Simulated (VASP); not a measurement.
# MgSe (Imm2) in VASP: notebook

The runs below take MgSe through single point, with r2SCAN.

Program: VASP 6.6.1. These are calculated values, not measurements. Logs are shortened: lines on timing, memory, paths and dates and some standing lists are left out, and cuts for length are marked.

**1. The cell of the first run**

It takes space group Imm2 (No. 44, orthorhombic). Conventional cell: a = 4.181 Å, b = 4.248 Å, c = 6.008 Å, α = 90.00°, β = 90.00°, γ = 90.00°. Within 3.4 Å of Mg (site symmetry mm2) lie 4 Se at 2.58 to 2.59 Å. Se (site symmetry mm2) has 4 Mg at 2.58 to 2.59 Å within 3.4 Å.

**2. Single point, r2SCAN (strained cell)**

Contents of POSCAR:

```
MgSe
1.0
   -0.0237922198      2.9799755339      3.0037677537
    2.9799755339     -0.0237922198      3.0037677537
    2.9561833140      2.9561833140      0.0000000000
Mg Se
1 1
Direct
   -0.0013964986     -0.0013964986      0.0013964986
    0.2513964986      0.2513964986      0.2486035014
```

Contents of INCAR.step1:

```
SYSTEM = MgSe
PREC = Accurate
ENCUT = 660
ISMEAR = 0
SIGMA = 0.02
LREAL = .FALSE.
LASPH = .TRUE.
NELM = 120
NBANDS = 11
GGA = PE
ALGO = Normal
EDIFF = 1E-5
LWAVE = .TRUE.
LCHARG = .FALSE.
GGA_COMPAT = .FALSE.
```

Contents of INCAR.step2:

```
SYSTEM = MgSe
PREC = Accurate
ENCUT = 660
EDIFF = 1E-6
ISMEAR = 0
SIGMA = 0.02
LREAL = .FALSE.
LASPH = .TRUE.
NELM = 120
ALGO = Normal
ISIF = 2
LWAVE = .FALSE.
LCHARG = .FALSE.
METAGGA = R2SCAN
LMIXTAU = .TRUE.
NBANDS = 11
ISTART = 1
GGA_COMPAT = .FALSE.
```

Contents of KPOINTS:

```
regular mesh
0
G
  6 6 6
  0 0 0
```

Potentials or basis: VASP PAW PBE potentials, release 64 (Mg, Se).

On the command line:

```bash
$ cat potpaw_PBE.64/Mg/POTCAR potpaw_PBE.64/Se/POTCAR > POTCAR
$ cp INCAR.step1 INCAR
$ mpirun -np 1 vasp_std > vasp.out
$ cp INCAR.step2 INCAR
$ mpirun -np 1 vasp_std > vasp.out
```

OUTCAR:

```text
SYSTEM = MgSe
   PREC = Accurate
   ENCUT = 660
   EDIFF = 1E-6
   ISMEAR = 0
   LREAL = .FALSE.
   LASPH = .TRUE.
   NELM = 120
   ISIF = 2
   METAGGA = R2SCAN
   ISTART = 1

 ion  position               nearest neighbor table
   1  0.999  0.999  0.001-   2 2.58   2 2.58   2 2.59   2 2.59
   2  0.251  0.251  0.249-   1 2.58   1 2.58   1 2.59   1 2.59

  LATTYP: Found a body centered orthorhombic cell.
 ALAT       =     4.1806745355
 B/A-ratio  =     1.0160965795
 C/A-ratio  =     1.4369775634

  Lattice vectors:

 A1 = (   0.0237922198,  -2.9799755339,  -3.0037677537)
 A2 = (  -0.0237922199,   2.9799755338,  -3.0037677537)
 A3 = (   2.9799755339,  -0.0237922198,   3.0037677537)

Analysis of symmetry for initial positions (statically):
=====================================================================
 Subroutine PRICEL returns:
 Original cell was already a primitive cell.

 Routine SETGRP: Setting up the symmetry group for a
 body centered orthorhombic supercell.

 Subroutine GETGRP returns: Found  4 space group operations
 (whereof  4 operations were pure point group operations)
 out of a pool of  8 trial point group operations.

The static configuration has the point symmetry C_2v.

Analysis of symmetry for dynamics (positions and initial velocities):
=====================================================================
 Subroutine PRICEL returns:
 Original cell was already a primitive cell.

 Routine SETGRP: Setting up the symmetry group for a
 body centered orthorhombic supercell.

 Subroutine GETGRP returns: Found  4 space group operations
 (whereof  4 operations were pure point group operations)
 out of a pool of  8 trial point group operations.

The dynamic configuration has the point symmetry C_2v.

 Subroutine INISYM returns: Found  4 space group operations
 (whereof  4 operations are pure point group operations),
 and found     1 'primitive' translations

----------------------------------------------------------------------------------------

                                     Primitive cell

  volume of cell :      53.3450

  direct lattice vectors                    reciprocal lattice vectors
    -0.023792220  2.979975534  3.003767754    -0.166457610  0.166457610  0.166457610
     2.979975534 -0.023792220  3.003767754     0.166457610 -0.166457610  0.166457610
     2.956183314  2.956183314  0.000000000     0.169137008  0.169137008 -0.166457610

  length of vectors
     4.231245794  4.231245794  4.180674536     0.288313037  0.288313037  0.291415152

  position of ions in fractional coordinates (direct lattice)
     0.998603501  0.998603501  0.001396499
     0.251396499  0.251396499  0.248603501

  ion indices of the primitive-cell ions
   primitive index   ion index
                 1           1
                 2           2

----------------------------------------------------------------------------------------

 KPOINTS: regular mesh

Automatic generation of k-mesh.
 Grid dimensions read from file:
 generate k-points for:    6    6    6

 Generating k-lattice:

  Cartesian coordinates                     Fractional coordinates (reciprocal lattice)
    -0.027742935  0.027742935  0.027742935     0.166666667  0.000000000  0.000000000
     0.027742935 -0.027742935  0.027742935     0.000000000  0.166666667  0.000000000
     0.028189501  0.028189501 -0.027742935     0.000000000  0.000000000  0.166666667

  Length of vectors
     0.048052173  0.048052173  0.048569192

  Shift w.r.t. Gamma in fractional coordinates (k-lattice)
     0.000000000  0.000000000  0.000000000

 Subroutine IBZKPT returns following result:
 ===========================================

 Found     46 irreducible k-points:

 Following reciprocal coordinates:
            Coordinates               Weight
  0.000000  0.000000  0.000000      1.000000
  0.166667 -0.000000  0.000000      4.000000
  0.333333 -0.000000  0.000000      4.000000
  0.500000 -0.000000  0.000000      2.000000
  0.166667  0.166667  0.000000      2.000000
  0.333333  0.166667  0.000000      4.000000
[... 16 lines left out ...]
 -0.166667  0.333333  0.166667      4.000000
  0.500000  0.500000  0.166667      4.000000
 [... further k-points ...]
   k-points           NKPTS =     46   k-points in BZ     NKDIM =     46   number of bands    NBANDS=     11
   number of dos      NEDOS =    301   number of ions     NIONS =      2
   total plane-waves  NPLWV =  46656
   dimension x,y,z NGX =    36 NGY =   36 NGZ =   36
   dimension x,y,z NGXF=    72 NGYF=   72 NGZF=   72
   ions per type =               1   1
   NGX,Y,Z   is equivalent  to a cutoff of  14.14, 14.14, 14.32 a.u.
   NGXF,Y,Z  is equivalent  to a cutoff of  28.29, 28.29, 28.63 a.u.
 SYSTEM =  MgSe
   PREC   = accura    normal or accurate (medium, high low for compatibility)
   ISTART =      1    job   : 0-new  1-cont  2-samecut
   ICHARG =      0    charge: 1-file 2-atom 10-const
   ISPIN  =      1    spin polarized calculation?
   LNONCOLLINEAR =      F non collinear calculations
   LSORBIT =      F    spin-orbit coupling
   LASPH  =      T    aspherical Exc in radial PAW
   ENCUT  =  660.0 eV  48.51 Ry    6.96 a.u.   8.86  8.86  8.76*2*pi/ulx,y,z
   NELM   =    120;   NELMIN=  2; NELMDL=  0     # of ELM steps
   EDIFF  = 0.1E-05   stopping-criterion for ELM
   LREAL  =      F    real-space projection
   EDIFFG = 0.1E-04   stopping-criterion for IOM
   NSW    =      0    number of steps for IOM
   IBRION =     -1    ionic relax: 0-MD 1-quasi-New 2-CG
   NFREE  =      0    steps in history (QN), initial steepest desc. (CG)
   ISIF   =      2    stress and relaxation
   ISYM   =      2    0-nonsym 1-usesym 2-fastsym
   POTIM  = 0.5000    time-step for ionic-motion
   TEBEG  =    0.0;   TEEND  =   0.0 temperature during run
   PSTRESS=    0.0 pullay stress
   NELECT =       8.0000    total number of electrons
   NUPDOWN=      -1.0000    fix difference up-down
   EMIN   =  10.00;   EMAX   =-10.00  energy-range for DOS
   EFERMI =   0.00;   METHOD = LEGACY
   ISMEAR =     0;   SIGMA  =   0.02  broadening in eV -4-tet -1-fermi 0-gaus
   EFERMI_NEDOS =   21; number of points for ismear=-14 and -15
   IALGO  =     38    algorithm
   IMIX   =      4    mixing-type and parameters
     AMIX     =   0.40;   BMIX     =  1.00
     AMIX_MAG =   1.60;   BMIX_MAG =  1.00
  volume/ion in A,a.u.               =      26.67       180.00
  Fermi-wavevector in a.u.,A,eV,Ry     =   0.869775  1.643636 10.292918  0.756508
  Thomas-Fermi vector in A             =   1.988645
   LORBIT       =      0    0 simple, 1 ext, 2 COOP (PROOUT), +10 PAW based schemes
   METAGGA = R2SCAN    functional components
   LHFCALC =     F    Hartree Fock is set to
   AEXX    =    0.0000 exact exchange contribution
   IVDW    =     0    specifies the selected vdW correction
   LEPSILON=     F    determine dielectric tensor
   LRPA    =     F    only Hartree local field effects (RPA)
 non-spin polarized calculation
 Gauss-broadening in eV      SIGMA  =   0.02
  energy-cutoff  :      660.00
  volume of cell :       53.35
 maximum number of plane-waves:      2069
   NGX = 17   NGY = 17   NGZ = 17

 number of electron       8.0000000 magnetization

 Free energy of the ion-electron system (eV)
  ---------------------------------------------------
  ext. energy  EPLUGINS =         0.00000000
  ---------------------------------------------------
  free energy    TOTEN  =       -21.39519436 eV

  energy without entropy =      -21.39519436  energy(sigma->0) =      -21.39519436

 E-fermi :   0.4542     XC(G=0):  -8.4803

 val. band max:        0.3331666541   @ k =   0.0000   0.0000   0.0000
 cond. band min:       3.5238414473   @ k =   0.0000   0.0000   0.0000
 fundamental gap:      3.1906747932
 Fermi energy:         0.4541688723

 k-point     1 :       0.0000    0.0000    0.0000
  band No.  band energies     occupation
      1     -11.6785      2.00000
      2       0.2367      2.00000
      3       0.2603      2.00000
      4       0.3332      2.00000
      5       3.5238      0.00000
      6       7.9053      0.00000
      7       8.0060      0.00000
      8       8.1063      0.00000
      9      11.1044      0.00000
     10      11.2434      0.00000
     11      12.7906      0.00000

 k-point     2 :       0.1667   -0.0000    0.0000
  band No.  band energies     occupation
      1     -11.5541      2.00000
      2      -0.8685      2.00000
      3       0.1555      2.00000
      4       0.2371      2.00000
      5       4.5761      0.00000
      6       7.7606      0.00000
      7       8.2281      0.00000
      8       8.3594      0.00000
      9      10.4305      0.00000
     10      10.5754      0.00000
     11      12.3971      0.00000

 k-point     3 :       0.3333   -0.0000    0.0000
  band No.  band energies     occupation
      1     -11.2815      2.00000
      2      -2.3097      2.00000
      3      -0.0204      2.00000
      4       0.0624      2.00000
      5       5.2046      0.00000
      6       8.0121      0.00000
      7       8.1535      0.00000
      8       8.5153      0.00000
      9      11.3334      0.00000
     10      11.4687      0.00000
     11      11.7593      0.00000

 k-point     4 :       0.5000   -0.0000    0.0000
  band No.  band energies     occupation
      1     -11.1304      2.00000
      2      -2.8938      2.00000
      3      -0.1008      2.00000
      4      -0.0176      2.00000
      5       5.1628      0.00000
      6       7.7507      0.00000
      7       7.8933      0.00000
      8       9.0149      0.00000
      9      12.6422      0.00000
     10      13.6080      0.00000
     11      13.7120      0.00000

 k-point     5 :       0.1667    0.1667    0.0000
  band No.  band energies     occupation
      1     -11.5116      2.00000
      2      -0.8350      2.00000
      3      -0.0889      2.00000
      4       0.0221      2.00000
      5       4.9443      0.00000
      6       7.1115      0.00000
      7       8.7110      0.00000
      8       8.8721      0.00000
      9       8.9582      0.00000
     10      11.7006      0.00000
     11      14.3621      0.00000
[... 211 lines left out ...]
 k-point    21 :       0.5000    0.3333    0.1667
  band No.  band energies     occupation
      1     -11.0878      2.00000
      2      -2.2357      2.00000
      3      -1.0738      2.00000
      4      -0.4624      2.00000
      5       5.9752      0.00000
      6       7.1738      0.00000
      7       7.7155      0.00000
      8      10.0609      0.00000
      9      10.8974      0.00000
     10      13.3634      0.00000
     11      14.7100      0.00000

 k-point    22 :      -0.3333    0.3333    0.1667
  band No.  band energies     occupation
      1     -10.9869      2.00000
      2      -2.3485      2.00000
      3      -1.4337      2.00000
      4      -0.6390      2.00000
      5       6.1297      0.00000
      6       7.2170      0.00000
      7       8.6970      0.00000
      8       9.5351      0.00000
      9      11.0742      0.00000
     10      13.2027      0.00000
     11      14.5795      0.00000

 k-point    23 :      -0.1667    0.3333    0.1667
  band No.  band energies     occupation
      1     -11.0915      2.00000
      2      -2.2277      2.00000
      3      -1.1149      2.00000
      4      -0.4286      2.00000
      5       6.0000      0.00000
      6       7.1764      0.00000
      7       7.7966      0.00000
      8      10.1296      0.00000
      9      10.8863      0.00000
     10      13.2516      0.00000
     11      14.6479      0.00000

 k-point    24 :       0.5000    0.5000    0.1667
  band No.  band energies     occupation
      1     -10.9883      2.00000
      2      -2.4162      2.00000
      3      -1.0981      2.00000
      4      -0.7004      2.00000
      5       4.8281      0.00000
      6       6.6677      0.00000
      7       9.7039      0.00000
      8      10.5915      0.00000
      9      11.9400      0.00000
     10      13.9186      0.00000
     11      14.7431      0.00000

 [... further k-points ...]

------------------------ aborting loop because EDIFF is reached ----------------------------------------

  FORCE on cell =-STRESS in cart. coord.  units (eV):
  Direction    XX          YY          ZZ          XY          YZ          ZX
  --------------------------------------------------------------------------------------
  -------------------------------------------------------------------------------------
  Total       -0.2819423     -0.2819423     -0.3414084      0.1437112     -0.0000000     -0.0000000
  in kB       -8.4679201     -8.4679201    -10.2539401      4.3162551     -0.0000000     -0.0000000
  external PRESSURE =      -9.0632601 kB  Pullay stress =       0.0000000 kB

 VOLUME and BASIS-vectors are now :
 -----------------------------------------------------------------------------
  energy-cutoff  :      660.00
  volume of cell :       53.35
      direct lattice vectors                 reciprocal lattice vectors
    -0.023792220  2.979975534  3.003767754    -0.166457610  0.166457610  0.166457610
     2.979975534 -0.023792220  3.003767754     0.166457610 -0.166457610  0.166457610
     2.956183314  2.956183314  0.000000000     0.169137008  0.169137008 -0.166457610

 POSITION                                       TOTAL-FORCE (eV/Angst)
 -----------------------------------------------------------------------------------
      2.95618      2.95618      5.99915        -0.000000     -0.000000     -0.000801
      1.47809      1.47809      1.51027         0.000000      0.000000      0.000801
 -----------------------------------------------------------------------------------
    total drift:                                0.000000      0.000000     -0.000914

  FREE ENERGIE OF THE ION-ELECTRON SYSTEM (eV)
  ---------------------------------------------------
  free  energy   TOTEN  =       -21.3951943571 eV

  energy  without entropy=      -21.3951943571  energy(sigma->0) =      -21.39519436
```

Run time: 2.9 min. Hardware: 1 thread of Intel Xeon 8259CL, shared host; peak memory 0.24 GiB.

What came out:

```
Free energy            : -21.3952 eV
Pressure               : -0.9 GPa
Band gap on the k mesh : 3.19 eV
```

Levels at points of the mesh, in eV from the valence-band top:
| k point | band 1 | band 2 | band 3 | band 4 | band 5 | band 6 | band 7 | band 8 |
| --- | --- | --- | --- | --- | --- | --- | --- | --- |
| (0.00, 0.00, 0.00) | -12.01 | -0.10 | -0.07 | 0.00 | 3.19 | 7.57 | 7.67 | 7.77 |
| (0.50, 0.00, 0.00) | -11.46 | -3.23 | -0.43 | -0.35 | 4.83 | 7.42 | 7.56 | 8.68 |
| (0.50, 0.50, 0.00) | -11.28 | -2.96 | -1.20 | -1.06 | 3.84 | 5.47 | 11.38 | 12.05 |
| (0.00, 0.00, 0.50) | -11.44 | -3.20 | -0.45 | -0.44 | 4.76 | 7.40 | 7.40 | 8.67 |
| (0.50, 0.00, 0.50) | -11.27 | -2.92 | -1.17 | -1.17 | 3.83 | 5.41 | 11.44 | 11.95 |

Caveat: the cell differs from its parent crystal (strained cell); the PAW data sets were made with another functional, which shifts forces and pressure a little.

(Continued in part 2 of 2.)
